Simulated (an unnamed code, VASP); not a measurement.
**One calculation of NaI, two programs**

The input INCAR:

```
PREC = Accurate ; ENCUT = 500
EDIFF = 1E-6 ; ISMEAR = 0
SIGMA = 0.01 ; LREAL = False
LASPH = True ; NELM = 120
ALGO = Normal ; ISIF = 2
LWAVE = False ; LCHARG = False
GGA = CA ; NBANDS = 14
GGA_COMPAT = False
```

Contents of KPOINTS:

```
Automatic mesh
0
Gamma
  3 3 3
```

File POSCAR:

```
NaI
1.0
    0.0000000000      3.2309969849      3.2309969849
    3.2309969849      0.0000000000      3.2309969849
    3.2309969849      3.2309969849      0.0000000000
Na I
1 1
Direct
    0.0084400000      0.9944300000      0.9944600000
    0.5109400000      0.4948600000      0.4962900000
```

Input for the unnamed code:

```yaml
crystal:
  lattice:
    - [0.0, 3.230996984944231, 3.230996984944231]
    - [3.230996984944231, 0.0, 3.230996984944231]
    - [3.230996984944231, 3.230996984944231, 0.0]
  atoms:
    - { symbol: Na, position: [0.00844, 0.99443, 0.99446] }
    - { symbol: I, position: [0.51094, 0.49486, 0.49629] }
basis:
  ecutwfc: 540.0
  xc_grid: 2
kpoints:
  mp_grid:
    grid: [3, 3, 3]
hamiltonian:
  xc: lda
scf:
  convergence:
    dr2_threshold: 1.0e-09
  occupations:
    method: fixed
output:
  forces: true
  stress: true
```

Alike in both runs: task single point; functional LDA; k mesh 3 × 3 × 3; no spin polarisation.

|  | VASP | unnamed code |
| --- | --- | --- |
| version | VASP 6.6.1 | unnamed code |
| potentials or method | VASP PAW LDA potentials, release 64 (Na_pv, I), cutoff 500 eV | plane waves, PAW |
| occupations | gaussian, width 0.01 eV | fixed |
| valence electrons in the cell | 14 | 26 |

|  | VASP | unnamed code | unnamed code less VASP |
| --- | --- | --- | --- |
| pressure (GPa) | -1.2 | -1.2 | -0.02 |
| rms of the force components (eV/Å) | 0.007 | 0.007 | -0.0001 |

LDA's correlation is that of Perdew and Zunger in VASP and of Perdew and Wang (1992) in the unnamed code. Atom by atom the forces differ by 0.000 eV/Å (rms over components). VASP's potentials hold 14 valence electrons a cell and the unnamed code's 26, so a difference there can come from the potentials and not from the codes. The unnamed code's warnings: stress scf threshold loose.

The k mesh is coarse, so the values compare programs but aren't converged. Spin-orbit coupling is off throughout.
